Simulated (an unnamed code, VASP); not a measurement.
# Ag in VASP and in the unnamed code

INCAR

```
  ALGO = Fast
  EDIFF = 1E-6
  EDIFFG = -0.005
  ENCUT = 600
  GGA = PE
  IBRION = 2
  ISIF = 3
  ISMEAR = 0
  IVDW = 12
  LASPH = True
  LCHARG = False
  LREAL = False
  LWAVE = False
  NELM = 100
  NSW = 100
  PREC = Accurate
  SIGMA = 0.1
```

File KPOINTS:

```
k-points
0
Gamma
  18 18 10
```

Contents of POSCAR:

```
Ag
1.0
    2.9299980804      0.0000000000      0.0000000000
   -1.4649990402      2.5374527707      0.0000000000
    0.0000000000      0.0000000000      4.7900000000
Ag
2
Direct
    0.3333333333      0.6666666667      0.2500000000
    0.6666666667      0.3333333333      0.7500000000
```

Input for the unnamed code:

```yaml
crystal:
  lattice:
    - [2.9299980804, 0.0, 0.0]
    - [-1.4649990402, 2.5374527707, 0.0]
    - [0.0, 0.0, 4.79]
  atoms:
    - { symbol: Ag, position: [0.3333333333, 0.6666666667, 0.25] }
    - { symbol: Ag, position: [0.6666666667, 0.3333333333, 0.75] }
basis:
  ecutwfc: 420
kpoints:
  mp_grid: { grid: [18, 18, 10] }
hamiltonian:
  xc: pbe
  dispersion: d3bj
scf:
  occupations: { method: gaussian, width: 0.1 }
output:
  forces: true
  stress: true
  eigenvalues: true
relax:
  adjacent_minimum: "off"
  f_tol: 0.005
  max_steps: 80
  cell: { stress_tol: 0.05 }
```

Alike in both runs: task relaxation of cell and atoms; functional PBE; dispersion D3(BJ); k mesh 18 × 18 × 10; occupations gaussian, width 0.1 eV; no spin polarisation.

|  | VASP | unnamed code |
| --- | --- | --- |
| version | VASP 6.6.1 | unnamed code |
| potentials or method | VASP PAW PBE potentials, release 64 (Ag) | scalar-relativistic, plane waves, PAW |
| plane-wave cutoff (eV) | 600 | 420 |
| valence electrons in the cell | 22 | 38 |

```tsv
	VASP	unnamed code	unnamed code less VASP
gap on the k mesh at the Fermi level, each at its own relaxed structure (eV)	none	none	-
relaxed volume (Å³/atom)	16.91	16.94	+0.021
relaxed length of the cell vector where the two differ most in proportion (Å)	2.879	2.881	+0.0014
```

A gap of «none» marks a metal or a gap that the smearing closes. VASP's potentials hold 22 valence electrons a cell and the unnamed code's 38, so a difference there can come from the potentials and not from the codes.

How long it took:

|  | VASP | unnamed code |
| --- | --- | --- |
| wall time | not given | 11 s |
| run on | 1 core | 4 threads |
| processor | AMD EPYC 7R13 (Zen 3) | Arm Neoverse V2 |
| launch command | `mpirun -np 1 vasp_std > vasp.out` | `dft run input.yaml --threads 4 --pin off --max-ram 10240MiB --backend cpu --events-out ev --progress --plain --runs-dir out` |

Each time is that of a single run on a host shared with other jobs, which can slow it. The unnamed code's time covers its whole relaxation, of 6 steps. The unnamed code was a development build.
